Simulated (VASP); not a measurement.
# Ge (Fd-3m) in VASP: further runs

Ge is run at these levels: PBE; tasks: single point.

Program: VASP 6.6.1. These are calculated values, not measurements. Logs are shortened: lines on timing, memory, paths and dates and some standing lists are left out, and cuts for length are marked.

### Step 1. The cell of the first run

Symmetry: Fd-3m, No. 227, cubic system. The conventional cell has a = 5.761 Å, b = 5.761 Å, c = 5.761 Å, α = 90.00°, β = 90.00°, γ = 90.00°. Within 3.3 Å of Ge (site symmetry -43m) lie 4 Ge at 2.49 Å.

### Step 2. Single point, PBE

The input, INCAR:

```
SYSTEM = Ge
  PREC = Accurate
  ENCUT = 500
  EDIFF = 1E-6
  ISMEAR = 0
  SIGMA = 0.1
  LREAL = .False.
  LASPH = .True.
  NELM = 120
  ALGO = Normal
  ISIF = 2
  LWAVE = .False.
  LCHARG = .False.
  GGA = PE
  NBANDS = 21
  GGA_COMPAT = .False.
```

The input, KPOINTS:

```
Automatic mesh
0
Gamma
  12 12 12
  0 0 0
```

The input, POSCAR:

```
Ge
1.0
    0.0000000000      2.8806269758      2.8806269758
    2.8806269758      0.0000000000      2.8806269758
    2.8806269758      2.8806269758      0.0000000000
Ge
2
Direct
    0.0000000000      0.0000000000      0.0000000000
    0.2500000000      0.2500000000      0.2500000000
```

Potentials or basis: VASP PAW PBE potentials, release 64 (Ge_d).

Command:

```bash
> cat potpaw_PBE.64/Ge_d/POTCAR > POTCAR
> mpirun -np 1 vasp_std > vasp.out
```

OUTCAR:

```text
SYSTEM = Ge
   PREC = Accurate
   ENCUT = 500
   EDIFF = 1E-6
   ISMEAR = 0
   LREAL = .False.
   LASPH = .True.
   NELM = 120
   ISIF = 2
   GGA = PE

 ion  position               nearest neighbor table
   1  0.000  0.000  0.000-   2 2.49   2 2.49   2 2.49   2 2.49
   2  0.250  0.250  0.250-   1 2.49   1 2.49   1 2.49   1 2.49

  LATTYP: Found a face centered cubic cell.
 ALAT       =     5.7612539516

  Lattice vectors:

 A1 = (   0.0000000000,   2.8806269758,   2.8806269758)
 A2 = (   2.8806269758,   0.0000000000,   2.8806269758)
 A3 = (   2.8806269758,   2.8806269758,   0.0000000000)

Analysis of symmetry for initial positions (statically):
=====================================================================
 Subroutine PRICEL returns:
 Original cell was already a primitive cell.

 Routine SETGRP: Setting up the symmetry group for a
 face centered cubic supercell.

 Subroutine GETGRP returns: Found 48 space group operations
 (whereof 24 operations were pure point group operations)
 out of a pool of 48 trial point group operations.

The static configuration has the point symmetry T_d .
 The point group associated with its full space group is O_h .

Analysis of symmetry for dynamics (positions and initial velocities):
=====================================================================
 Subroutine PRICEL returns:
 Original cell was already a primitive cell.

 Routine SETGRP: Setting up the symmetry group for a
 face centered cubic supercell.

 Subroutine GETGRP returns: Found 48 space group operations
 (whereof 24 operations were pure point group operations)
 out of a pool of 48 trial point group operations.

The dynamic configuration has the point symmetry T_d .
 The point group associated with its full space group is O_h .

 Subroutine INISYM returns: Found 48 space group operations
 (whereof 24 operations are pure point group operations),
 and found     1 'primitive' translations

----------------------------------------------------------------------------------------

                                     Primitive cell

  volume of cell :      47.8070

  direct lattice vectors                    reciprocal lattice vectors
     0.000000000  2.880626976  2.880626976    -0.173573324  0.173573324  0.173573324
     2.880626976  0.000000000  2.880626976     0.173573324 -0.173573324  0.173573324
     2.880626976  2.880626976  0.000000000     0.173573324  0.173573324 -0.173573324

  length of vectors
     4.073821737  4.073821737  4.073821737     0.300637816  0.300637816  0.300637816

  position of ions in fractional coordinates (direct lattice)
     0.000000000  0.000000000  0.000000000
     0.250000000  0.250000000  0.250000000

  ion indices of the primitive-cell ions
   primitive index   ion index
                 1           1
                 2           2

----------------------------------------------------------------------------------------

 KPOINTS: Automatic mesh

Automatic generation of k-mesh.
 Grid dimensions read from file:
 generate k-points for:   12   12   12

 Generating k-lattice:

  Cartesian coordinates                     Fractional coordinates (reciprocal lattice)
    -0.014464444  0.014464444  0.014464444     0.083333333  0.000000000  0.000000000
     0.014464444 -0.014464444  0.014464444     0.000000000  0.083333333  0.000000000
     0.014464444  0.014464444 -0.014464444     0.000000000  0.000000000  0.083333333

  Length of vectors
     0.025053151  0.025053151  0.025053151

  Shift w.r.t. Gamma in fractional coordinates (k-lattice)
     0.000000000  0.000000000  0.000000000

 Subroutine IBZKPT returns following result:
 ===========================================

 Found     72 irreducible k-points:

 Following reciprocal coordinates:
            Coordinates               Weight
  0.000000  0.000000  0.000000      1.000000
  0.083333  0.000000  0.000000      8.000000
  0.166667  0.000000  0.000000      8.000000
  0.250000  0.000000  0.000000      8.000000
  0.333333  0.000000  0.000000      8.000000
  0.416667  0.000000  0.000000      8.000000
[... 16 lines left out ...]
  0.500000  0.166667  0.000000     24.000000
 -0.416667  0.166667  0.000000     24.000000
 [... further k-points ...]
   k-points           NKPTS =     72   k-points in BZ     NKDIM =     72   number of bands    NBANDS=     21
   number of dos      NEDOS =    301   number of ions     NIONS =      2
   total plane-waves  NPLWV =  27000
   dimension x,y,z NGX =    30 NGY =   30 NGZ =   30
   dimension x,y,z NGXF=    60 NGYF=   60 NGZF=   60
   ions per type =               2
   NGX,Y,Z   is equivalent  to a cutoff of  12.24, 12.24, 12.24 a.u.
   NGXF,Y,Z  is equivalent  to a cutoff of  24.49, 24.49, 24.49 a.u.
 SYSTEM =  Ge
   PREC   = accura    normal or accurate (medium, high low for compatibility)
   ISTART =      0    job   : 0-new  1-cont  2-samecut
   ICHARG =      2    charge: 1-file 2-atom 10-const
   ISPIN  =      1    spin polarized calculation?
   LNONCOLLINEAR =      F non collinear calculations
   LSORBIT =      F    spin-orbit coupling
   LASPH  =      T    aspherical Exc in radial PAW
   ENCUT  =  500.0 eV  36.75 Ry    6.06 a.u.   7.43  7.43  7.43*2*pi/ulx,y,z
   NELM   =    120;   NELMIN=  2; NELMDL= -5     # of ELM steps
   EDIFF  = 0.1E-05   stopping-criterion for ELM
   LREAL  =      F    real-space projection
   EDIFFG = 0.1E-04   stopping-criterion for IOM
   NSW    =      0    number of steps for IOM
   IBRION =     -1    ionic relax: 0-MD 1-quasi-New 2-CG
   NFREE  =      0    steps in history (QN), initial steepest desc. (CG)
   ISIF   =      2    stress and relaxation
   ISYM   =      2    0-nonsym 1-usesym 2-fastsym
   POTIM  = 0.5000    time-step for ionic-motion
   TEBEG  =    0.0;   TEEND  =   0.0 temperature during run
   PSTRESS=    0.0 pullay stress
   NELECT =      28.0000    total number of electrons
   NUPDOWN=      -1.0000    fix difference up-down
   EMIN   =  10.00;   EMAX   =-10.00  energy-range for DOS
   EFERMI =   0.00;   METHOD = LEGACY
   ISMEAR =     0;   SIGMA  =   0.10  broadening in eV -4-tet -1-fermi 0-gaus
   EFERMI_NEDOS =   21; number of points for ismear=-14 and -15
   IALGO  =     38    algorithm
   IMIX   =      4    mixing-type and parameters
     AMIX     =   0.40;   BMIX     =  1.00
     AMIX_MAG =   1.60;   BMIX_MAG =  1.00
  volume/ion in A,a.u.               =      23.90       161.31
  Fermi-wavevector in a.u.,A,eV,Ry     =   1.369716  2.588388 25.526183  1.876122
  Thomas-Fermi vector in A             =   2.495566
   LORBIT       =      0    0 simple, 1 ext, 2 COOP (PROOUT), +10 PAW based schemes
   GGA     = PE    functional components
   LHFCALC =     F    Hartree Fock is set to
   AEXX    =    0.0000 exact exchange contribution
   IVDW    =     0    specifies the selected vdW correction
   LEPSILON=     F    determine dielectric tensor
   LRPA    =     F    only Hartree local field effects (RPA)
 non-spin polarized calculation
 Gauss-broadening in eV      SIGMA  =   0.10
  energy-cutoff  :      500.00
  volume of cell :       47.81
 maximum number of plane-waves:      1243
 NGX is ok and might be reduce to    30

 number of electron      27.9999979 magnetization

 Free energy of the ion-electron system (eV)
  ---------------------------------------------------
  ext. energy  EPLUGINS =         0.00000000
  ---------------------------------------------------
  free energy    TOTEN  =        -9.03577743 eV

  energy without entropy =       -9.03533350  energy(sigma->0) =       -9.03555547

 E-fermi :   4.4561     XC(G=0):  -9.6697

 val. band max:        4.3223661848   @ k =   0.0833   0.0000   0.0000
 cond. band min:       4.4767190282   @ k =   0.0000   0.0000   0.0000
 fundamental gap:      0.1543528434
 Fermi energy:         4.4560508431

 k-point     1 :       0.0000    0.0000    0.0000
  band No.  band energies     occupation
      1     -20.2696      2.00000
      2     -20.2696      2.00000
      3     -20.2696      2.00000
      4     -20.2375      2.00000
      5     -20.2375      2.00000
      6     -20.0545      2.00000
[... 13 lines left out ...]
     20      13.8154      0.00000
     21      13.8154      0.00000

 k-point     2 :       0.0833    0.0000    0.0000
  band No.  band energies     occupation
      1     -20.2733      2.00000
      2     -20.2733      2.00000
      3     -20.2686      2.00000
      4     -20.2326      2.00000
      5     -20.2326      2.00000
      6     -20.0612      2.00000
[... 13 lines left out ...]
     20      13.2874      0.00000
     21      13.2874      0.00000

 k-point     3 :       0.1667    0.0000    0.0000
  band No.  band energies     occupation
      1     -20.2798      2.00000
      2     -20.2798      2.00000
      3     -20.2658      2.00000
      4     -20.2226      2.00000
      5     -20.2226      2.00000
      6     -20.0704      2.00000
[... 13 lines left out ...]
     20      12.7546      0.00000
     21      12.7546      0.00000

 k-point     4 :       0.2500    0.0000    0.0000
  band No.  band energies     occupation
      1     -20.2853      2.00000
      2     -20.2853      2.00000
      3     -20.2619      2.00000
      4     -20.2130      2.00000
      5     -20.2130      2.00000
      6     -20.0782      2.00000
[... 13 lines left out ...]
     20      12.7246      0.00000
     21      12.7246      0.00000

 k-point     5 :       0.3333    0.0000    0.0000
  band No.  band energies     occupation
      1     -20.2888      2.00000
      2     -20.2888      2.00000
      3     -20.2580      2.00000
      4     -20.2060      2.00000
      5     -20.2060      2.00000
      6     -20.0833      2.00000
[... 13 lines left out ...]
     20      13.3177      0.00000
     21      13.3177      0.00000

 k-point     6 :       0.4167    0.0000    0.0000
  band No.  band energies     occupation
      1     -20.2905      2.00000
      2     -20.2905      2.00000
      3     -20.2550      2.00000
      4     -20.2023      2.00000
      5     -20.2023      2.00000
      6     -20.0857      2.00000
[... 13 lines left out ...]
     20      14.4106      0.00000
     21      14.4106      0.00000

 k-point     7 :       0.5000    0.0000    0.0000
  band No.  band energies     occupation
      1     -20.2910      2.00000
      2     -20.2910      2.00000
      3     -20.2538      2.00000
      4     -20.2011      2.00000
      5     -20.2011      2.00000
      6     -20.0864      2.00000
[... 13 lines left out ...]
     20      14.9231      0.00000
     21      15.4170      0.00000
[... 291 lines left out ...]
      1     -20.2869      2.00000
      2     -20.2825      2.00000
      3     -20.2700      2.00000
      4     -20.2158      2.00000
      5     -20.1931      2.00000
      6     -20.1122      2.00000
[... 13 lines left out ...]
     20      13.5391      0.00000
     21      14.2889      0.00000

 k-point    21 :       0.3333    0.1667    0.0000
  band No.  band energies     occupation
      1     -20.2953      2.00000
      2     -20.2871      2.00000
      3     -20.2598      2.00000
      4     -20.2064      2.00000
      5     -20.1835      2.00000
      6     -20.1209      2.00000
[... 13 lines left out ...]
     20      14.0023      0.00000
     21      14.5825      0.00000

 k-point    22 :       0.4167    0.1667    0.0000
  band No.  band energies     occupation
      1     -20.3017      2.00000
      2     -20.2910      2.00000
      3     -20.2487      2.00000
      4     -20.1975      2.00000
      5     -20.1797      2.00000
      6     -20.1226      2.00000
[... 13 lines left out ...]
     20      14.2939      0.00000
     21      15.3958      0.00000

 k-point    23 :       0.5000    0.1667    0.0000
  band No.  band energies     occupation
      1     -20.3052      2.00000
      2     -20.2941      2.00000
      3     -20.2393      2.00000
      4     -20.1898      2.00000
      5     -20.1827      2.00000
      6     -20.1169      2.00000
[... 13 lines left out ...]
     20      15.1341      0.00000
     21      15.4463      0.00000

 k-point    24 :      -0.4167    0.1667    0.0000
  band No.  band energies     occupation
      1     -20.3054      2.00000
      2     -20.2961      2.00000
      3     -20.2344      2.00000
      4     -20.1905      2.00000
      5     -20.1844      2.00000
      6     -20.1052      2.00000
[... 13 lines left out ...]
     20      13.9730      0.00000
     21      14.5866      0.00000

 [... further k-points ...]

------------------------ aborting loop because EDIFF is reached ----------------------------------------

  FORCE on cell =-STRESS in cart. coord.  units (eV):
  Direction    XX          YY          ZZ          XY          YZ          ZX
  --------------------------------------------------------------------------------------
  -------------------------------------------------------------------------------------
  Total       -0.0323911     -0.0323911     -0.0323911      0.0000000     -0.0000000      0.0000000
  in kB       -1.0855369     -1.0855369     -1.0855369      0.0000000     -0.0000000      0.0000000
  external PRESSURE =      -1.0855369 kB  Pullay stress =       0.0000000 kB

 VOLUME and BASIS-vectors are now :
 -----------------------------------------------------------------------------
  energy-cutoff  :      500.00
  volume of cell :       47.81
      direct lattice vectors                 reciprocal lattice vectors
     0.000000000  2.880626976  2.880626976    -0.173573324  0.173573324  0.173573324
     2.880626976  0.000000000  2.880626976     0.173573324 -0.173573324  0.173573324
     2.880626976  2.880626976  0.000000000     0.173573324  0.173573324 -0.173573324

 POSITION                                       TOTAL-FORCE (eV/Angst)
 -----------------------------------------------------------------------------------
      0.00000      0.00000      0.00000        -0.000000     -0.000000     -0.000000
      1.44031      1.44031      1.44031         0.000000      0.000000      0.000000
 -----------------------------------------------------------------------------------
    total drift:                                0.000000      0.000000      0.000000

  FREE ENERGIE OF THE ION-ELECTRON SYSTEM (eV)
  ---------------------------------------------------
  free  energy   TOTEN  =        -9.0357774335 eV

  energy  without entropy=       -9.0353335011  energy(sigma->0) =       -9.03555547
```

Run time: 66 s. Hardware: 1 thread of Intel Xeon 8481C, shared host; peak memory 0.2 GiB.

Results:

| Property | Result |
| --- | --- |
| Free energy | -9.0358 eV |
| Pressure | -0.1 GPa |
| Band gap on the k mesh | zero (filled and empty bands touch) |

Caveat: semilocal functionals underestimate gaps, and a narrow one can read as zero.

### Step 3. Single point, PBE

The input, INCAR:

```
  PREC = Accurate
  ENCUT = 500
  EDIFF = 1E-6
  ISMEAR = 0
  SIGMA = 0.1
  LREAL = F
  LASPH = T
  NELM = 120
  ALGO = Normal
  ISIF = 2
  LWAVE = F
  LCHARG = F
  GGA = PE
  NBANDS = 21
  GGA_COMPAT = F
```

The input, KPOINTS:

```
Automatic mesh
0
Gamma
  12 12 12
```

POSCAR is that of step 2.

Potentials or basis: VASP PAW PBE potentials, release 64 (Ge_d).

Command:

```bash
> cat potpaw_PBE.64/Ge_d/POTCAR > POTCAR
> mpirun -np 1 vasp_std > vasp.out
```

OUTCAR:

```text
PREC = Accurate
   ENCUT = 500
   EDIFF = 1E-6
   ISMEAR = 0
   LREAL = F
   LASPH = T
   NELM = 120
   ISIF = 2
   GGA = PE

 ion  position               nearest neighbor table
   1  0.000  0.000  0.000-   2 2.49   2 2.49   2 2.49   2 2.49
   2  0.250  0.250  0.250-   1 2.49   1 2.49   1 2.49   1 2.49

  LATTYP: Found a face centered cubic cell.
 ALAT       =     5.7612539516

  Lattice vectors:

 A1 = (   0.0000000000,   2.8806269758,   2.8806269758)
 A2 = (   2.8806269758,   0.0000000000,   2.8806269758)
 A3 = (   2.8806269758,   2.8806269758,   0.0000000000)

Analysis of symmetry for initial positions (statically):
=====================================================================
 Subroutine PRICEL returns:
 Original cell was already a primitive cell.

 Routine SETGRP: Setting up the symmetry group for a
 face centered cubic supercell.

 Subroutine GETGRP returns: Found 48 space group operations
 (whereof 24 operations were pure point group operations)
 out of a pool of 48 trial point group operations.

The static configuration has the point symmetry T_d .
[... 160 lines left out ...]
  free energy    TOTEN  =        -9.03577743 eV

  energy without entropy =       -9.03533350  energy(sigma->0) =       -9.03555547

 E-fermi :   4.4561     XC(G=0):  -9.6697

 val. band max:        4.3223661848   @ k =   0.0833   0.0000   0.0000
 cond. band min:       4.4767190282   @ k =   0.0000   0.0000   0.0000
 fundamental gap:      0.1543528434
 Fermi energy:         4.4560508431

 k-point     1 :       0.0000    0.0000    0.0000
  band No.  band energies     occupation
      1     -20.2696      2.00000
      2     -20.2696      2.00000
      3     -20.2696      2.00000
      4     -20.2375      2.00000
      5     -20.2375      2.00000
      6     -20.0545      2.00000
[... 565 lines left out ...]
     20      13.9730      0.00000
     21      14.5866      0.00000

 [... further k-points ...]

------------------------ aborting loop because EDIFF is reached ----------------------------------------

  FORCE on cell =-STRESS in cart. coord.  units (eV):
  Direction    XX          YY          ZZ          XY          YZ          ZX
  --------------------------------------------------------------------------------------
  -------------------------------------------------------------------------------------
  Total       -0.0323911     -0.0323911     -0.0323911      0.0000000     -0.0000000      0.0000000
  in kB       -1.0855369     -1.0855369     -1.0855369      0.0000000     -0.0000000      0.0000000
  external PRESSURE =      -1.0855369 kB  Pullay stress =       0.0000000 kB

 VOLUME and BASIS-vectors are now :
 -----------------------------------------------------------------------------
  energy-cutoff  :      500.00
  volume of cell :       47.81
      direct lattice vectors                 reciprocal lattice vectors
     0.000000000  2.880626976  2.880626976    -0.173573324  0.173573324  0.173573324
     2.880626976  0.000000000  2.880626976     0.173573324 -0.173573324  0.173573324
     2.880626976  2.880626976  0.000000000     0.173573324  0.173573324 -0.173573324

 POSITION                                       TOTAL-FORCE (eV/Angst)
 -----------------------------------------------------------------------------------
      0.00000      0.00000      0.00000        -0.000000     -0.000000     -0.000000
      1.44031      1.44031      1.44031         0.000000      0.000000      0.000000
 -----------------------------------------------------------------------------------
    total drift:                                0.000000      0.000000      0.000000

  FREE ENERGIE OF THE ION-ELECTRON SYSTEM (eV)
  ---------------------------------------------------
  free  energy   TOTEN  =        -9.0357774335 eV

  energy  without entropy=       -9.0353335011  energy(sigma->0) =       -9.03555547
```

OSZICAR:

```text
N       E                     dE             d eps       ncg     rms          rms(c)
DAV:   1     0.188341184678E+03    0.18834E+03   -0.14152E+04  3311   0.348E+03
DAV:   2     0.186770597196E+02   -0.16966E+03   -0.16469E+03  3029   0.617E+02
DAV:   3    -0.817219128805E+01   -0.26849E+02   -0.26664E+02  3479   0.142E+02
DAV:   4    -0.909142178641E+01   -0.91923E+00   -0.91835E+00  3424   0.307E+01
DAV:   5    -0.910684887897E+01   -0.15427E-01   -0.15427E-01  3427   0.442E+00    0.297E+00
DAV:   6    -0.905934833840E+01    0.47501E-01   -0.19276E-02  3705   0.148E+00    0.176E+00
DAV:   7    -0.903395915959E+01    0.25389E-01   -0.41274E-02  3228   0.193E+00    0.144E-01
DAV:   8    -0.903558278102E+01   -0.16236E-02   -0.57279E-03  3404   0.978E-01    0.408E-02
DAV:   9    -0.903574562379E+01   -0.16284E-03   -0.24567E-04  3428   0.222E-01    0.154E-02
DAV:  10    -0.903577525550E+01   -0.29632E-04   -0.50578E-05  3915   0.665E-02    0.569E-03
DAV:  11    -0.903577750304E+01   -0.22475E-05   -0.71168E-06  3782   0.440E-02    0.166E-03
DAV:  12    -0.903577743347E+01    0.69564E-07   -0.43971E-07  2127   0.137E-02
   1 F= -.90357774E+01 E0= -.90355555E+01  d E =-.443932E-03
```

Wall time 54 s (1 thread of Intel Xeon (Emerald Rapids), shared host); peak memory 0.2 GiB.

What came out:

```yaml
Free_energy: -9.0358 eV
Pressure: -0.1 GPa
Band_gap_on_the_k_mesh: zero (filled and empty bands touch)
```

Caveat: semilocal functionals underestimate gaps, and a narrow one can read as zero.

The gap in the log of VASP goes by the Fermi energy; the results here count the filled bands.